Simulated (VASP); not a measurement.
Ge3W2:

```xyz
5
Lattice="4.0738 0.0000 0.0000 0.0000 5.0116 0.0000 0.0000 0.0000 6.0416" Properties=species:S:1:pos:R:3 pbc="T T T"
Ge    0.0000    0.0000    3.0208
Ge    2.0369    0.0000    0.0000
Ge    0.0000    0.0000    0.0000
W     2.0369    2.5058    3.0208
W     2.0369    0.0000    3.0208
```

The cell was generated, and may not be a known phase.

```yaml
Program: VASP 6.6.1
Task: relaxation of cell and atoms
Functional: PBE
Potentials_or_basis: VASP PAW PBE potentials, release 64 (Ge_d, W_sv)
Cutoff: 600 eV
k_mesh: 4 × 4 × 4
Occupations: gaussian, width 0.1 eV
Spin: no spin polarisation
```

At the start: pressure 28.3 GPa; volume 24.67 Å³/atom.

Q: Where does the relaxation end?

A: Over 13 steps the energy falls by 1419.5 meV/atom and the volume is 26.09 Å³/atom (+5.8 %); space group Pmmm (No. 47, to 0.1 Å) before, P4/mmm (No. 123, to 0.1 Å).

The path:
```csv
step,energy change (eV),largest force (eV/Å),pressure (GPa),volume (Å³)
1,0.0000,0.0000,28.33,123.35
2,-2.9483,0.0000,-10.99,194.71
3,-6.0736,0.0000,-7.57,154.89
4,-6.1440,0.0000,-6.76,152.71
5,-6.1721,0.0000,-5.46,149.82
6,-6.1731,0.0000,-5.69,150.33
7,-6.9143,0.0000,-1.06,132.73
8,-6.9565,0.0000,0.68,128.94
9,-7.0861,0.0000,1.31,128.21
10,-7.0862,0.0000,1.35,128.18
11,-7.0938,0.0000,-0.76,131.86
12,-7.0973,0.0000,-0.05,130.52
13,-7.0973,0.0000,-0.02,130.47
```

Final structure:
```
CELL_PARAMETERS angstrom
5.16967 0.00000 0.00000
0.00000 4.88955 0.00000
0.00000 0.00000 5.16168
ATOMIC_POSITIONS crystal
Ge 0.00000 0.00000 0.50000
Ge 0.50000 0.00000 0.00000
Ge 0.00000 0.00000 0.00000
W 0.50000 0.50000 0.50000
W 0.50000 0.00000 0.50000
```

Caveat: the k points lie up to 0.32 Å⁻¹ apart in the final cell, too coarse for converged energies and pressures of a metal; a cell axis changed by over 15 % at a fixed basis, so the end point is rough.

Cost: the PBE cell relaxation behind this (5 atoms in its input) took 15 min of wall time on one MPI rank of AMD EPYC 9R45 (Zen 5). The command was `mpirun -np 1 vasp_std > vasp.out`. The host was shared with other jobs, which can slow a run.
